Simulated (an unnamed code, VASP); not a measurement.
One calculation of ScAs6, two programs

```xyz
7
Lattice="2.5586 -5.4569 0.0000 2.5586 5.4569 0.0000 0.0000 0.0000 3.6365" Properties=species:S:1:pos:R:3 pbc="T T T"
Sc    2.5586    0.0000    0.0000
As    1.0837    1.1989    1.8183
As    4.0334   -1.1989    1.8183
As    1.0837   -1.1989    1.8183
As    4.0334    1.1989    1.8183
As    1.2793    2.7284    0.0000
As    1.2793   -2.7284    0.0000
```

Alike in both runs: task single point; functional PBE; k mesh 4 × 4 × 6; occupations gaussian, width 0.1 eV; no spin polarisation.

|  | VASP | unnamed code |
| --- | --- | --- |
| version | VASP 6.6.1 | unnamed code |
| potentials or method | VASP PAW PBE potentials, release 64 (Sc_sv, As) | scalar-relativistic, plane waves, PAW |
| plane-wave cutoff (eV) | 520 | 420 |
| valence electrons in the cell | 41 | 101 |

|  | VASP | unnamed code | unnamed code less VASP |
| --- | --- | --- | --- |
| gap on the k mesh at the Fermi level (eV) | none | none | - |
| rms of the force components (eV/Å) | 1.352 | 1.288 | -0.0633 |

Atom by atom the forces differ by 0.065 eV/Å (rms over components). A gap of «none» marks a metal or a gap that the smearing closes. With one functional, cell and mesh, what is left measures potentials, basis and numerics. VASP's potentials hold 41 valence electrons a cell and the unnamed code's 101, so a difference there can come from the potentials and not from the codes.

Cost of the runs:

- unnamed code: 13 s of wall time on 1 thread of an Intel Xeon Platinum 8259CL (Skylake/Cascade Lake), started by `dft run input.yaml --threads 1 --pin off --max-ram 2560MiB --backend cpu --events-out ev --progress --plain --runs-dir out`.

Each run was timed once on a host shared with other jobs, which can slow it. A run may also have computed things that aren't shown. The unnamed code was a development build. These times show the scale of the cost.
